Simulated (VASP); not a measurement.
The system is ZnS.

```
Zn S
1.0
     0.00000    2.68500    2.68500
     2.68500    0.00000    2.68500
     2.68500    2.68500    0.00000
Zn S
1 1
Direct
  0.00000 0.00000 0.00000
  0.25000 0.25000 0.25000
```

```yaml
Program: VASP 6.6.1
Task: relaxation of cell and atoms
Functional: LDA
Potentials_or_basis: VASP PAW LDA potentials, release 64 (Zn, S)
Cutoff: 500 eV
k_mesh: 10 × 10 × 10
Occupations: gaussian, width 0.02 eV
Spin: no spin polarisation
```

At the start: pressure -3.0 GPa; volume 19.36 Å³/atom.

Task: Where does the relaxation end?

Result: Over 3 steps the energy falls by 7.2 meV/atom and the volume is 18.63 Å³/atom (-3.8 %); space group F-43m (No. 216, to 0.1 Å) before and after.

Step by step:
| step | energy change (eV) | largest force (eV/Å) | pressure (GPa) | volume (Å³) |
| --- | --- | --- | --- | --- |
| 1 | 0.0000 | 0.0000 | -3.01 | 38.71 |
| 2 | -0.0121 | 0.0000 | 1.31 | 36.71 |
| 3 | -0.0143 | 0.0000 | 0.01 | 37.25 |

Final structure:
```xyz
2
Lattice="0.0000 2.6508 2.6508 2.6508 0.0000 2.6508 2.6508 2.6508 0.0000" Properties=species:S:1:pos:R:3 pbc="T T T"
Zn    0.0000    0.0000    0.0000
S     1.3254    1.3254    1.3254
```

The LDA cell relaxation behind this (2 atoms in its input) took 37 s (wall time) on one MPI rank of Intel Xeon (Emerald Rapids). The command was `mpirun -np 1 vasp_std > vasp.out`. The host was shared with other jobs, which can slow a run.
